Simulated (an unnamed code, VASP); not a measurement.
## One calculation of Al32H, two programs

```
Al H
1.0
     8.10000    0.00000    0.00000
     0.00000    8.10000    0.00000
     0.00000    0.00000    8.10000
Al H
32 1
Direct
  0.50002 0.00005 0.00595
  0.74960 0.24960 0.99963
  0.75129 0.00001 0.25002
  0.99999 0.00001 0.00126
  0.25038 0.24960 0.99963
  0.50000 0.49999 0.00126
  0.74961 0.75037 0.99963
  0.24872 0.00001 0.25002
  0.50000 0.25129 0.25002
  0.75087 0.49999 0.25001
  0.50002 0.00005 0.49429
  0.74960 0.24959 0.50041
  0.75578 0.00005 0.74994
  0.00000 0.49999 0.00088
  0.25037 0.75037 0.99964
  0.00000 0.25087 0.25001
  0.24912 0.49999 0.25001
  0.50000 0.74873 0.25002
  0.99999 0.00001 0.49871
  0.25039 0.24959 0.50041
  0.50000 0.49998 0.49870
  0.74960 0.75038 0.50041
  0.24414 0.00005 0.74994
  0.50002 0.25573 0.74994
  0.75129 0.49999 0.74999
  0.00000 0.74912 0.25001
  0.00000 0.49999 0.49913
  0.25038 0.75038 0.50040
  0.99999 0.25129 0.74999
  0.24873 0.49999 0.74999
  0.50002 0.74408 0.74993
  0.99999 0.74874 0.74999
  0.49926 0.99835 0.75207
```

Alike in both runs: functional PBE; dispersion D3(BJ); k mesh 3 × 3 × 3; occupations fermi-dirac, width 0.05 eV; no spin polarisation.

The unnamed code relaxed the structure, and its values are those at the end. VASP's run is a single point on that final structure, the one shown.

|  | VASP | unnamed code |
| --- | --- | --- |
| version | VASP 6.6.1 | unnamed code |
| potentials or method | VASP PAW PBE potentials, release 64 (Al, H) | scalar-relativistic, plane waves, PAW |
| plane-wave cutoff (eV) | 520 | 420 |
| valence electrons in the cell | 97 | 97 |

|  | VASP | unnamed code | unnamed code less VASP |
| --- | --- | --- | --- |
| rms of the force components (eV/Å) | 0.005 | 0.002 | -0.0035 |

Cost of the runs:

- unnamed code: 31 s of wall time on 4 threads of an AMD EPYC 9R14 (Zen 4), started by `dft run input.yaml --threads 4 --pin off --max-ram 10240MiB --backend cpu --events-out ev --progress --plain --runs-dir out`.

Each run was timed once on a shared host, so it is rough. The unnamed code's time covers its whole relaxation, of 5 steps. The unnamed code was a development build. These times show the scale of the cost.
